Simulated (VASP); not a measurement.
Here is a VASP 6.6.1 calculation.

Contents of POSCAR:

```
Fe
1.0
   -1.3704831148      1.3704831148      1.3704831148
    1.3704831148     -1.3704831148      1.3704831148
    1.3704831148      1.3704831148     -1.3704831148
Fe
1
Direct
    0.0000000000      0.0000000000      0.0000000000
```

File INCAR.step1:

```
PREC     = Accurate       # precision mode
ENCUT    = 520            # plane-wave cutoff, eV
ISMEAR   = -1             # smearing method
SIGMA    = 0.1            # smearing width, eV
LREAL    = F              # projectors in reciprocal space
LASPH    = T              # aspherical terms in the spheres
NELM     = 100            # most SCF steps
NBANDS   = 10             # bands
GGA      = PE             # functional
ALGO     = Normal         # electronic algorithm
EDIFF    = 1E-4           # SCF threshold, eV
LWAVE    = T              # write WAVECAR
LCHARG   = F              # write CHGCAR
```

INCAR.step2

```
PREC     = Accurate       # precision mode
ENCUT    = 520            # plane-wave cutoff, eV
EDIFF    = 1E-7           # SCF threshold, eV
ISMEAR   = -1             # smearing method
SIGMA    = 0.1            # smearing width, eV
LREAL    = F              # projectors in reciprocal space
LASPH    = T              # aspherical terms in the spheres
NELM     = 100            # most SCF steps
ALGO     = Normal         # electronic algorithm
ISIF     = 2              # what is computed and relaxed
LWAVE    = F              # write WAVECAR
LCHARG   = F              # write CHGCAR
METAGGA  = R2SCAN         # meta-GGA
LMIXTAU  = T            
NBANDS   = 10             # bands
ISTART   = 1
```

The input KPOINTS:

```
regular mesh
0
Gamma
  17 17 17
```

Potentials or basis: VASP PAW PBE potentials, release 64 (Fe).

Command:

```sh
$ cat potpaw_PBE.64/Fe/POTCAR > POTCAR
$ cp INCAR.step1 INCAR
$ mpirun -np 1 vasp_std > vasp.out
$ cp INCAR.step2 INCAR
$ mpirun -np 1 vasp_std > vasp.out
```

(1) What does it give for the band gap on the k mesh?

(2) What does it give for the pressure?

Answers

(1) zero (band 4 reaches 7.76 eV, above the bottom of band 5 at 5.65 eV).

(2) -2.8 GPa.

Caveat: the PAW data sets were made with another functional, which shifts forces and pressure a little; the run has no spin polarisation.

Cost: the r2SCAN single point behind this needed 2.6 min of wall time on one MPI rank of AMD EPYC 7R13. The host was shared, so the time is rough.
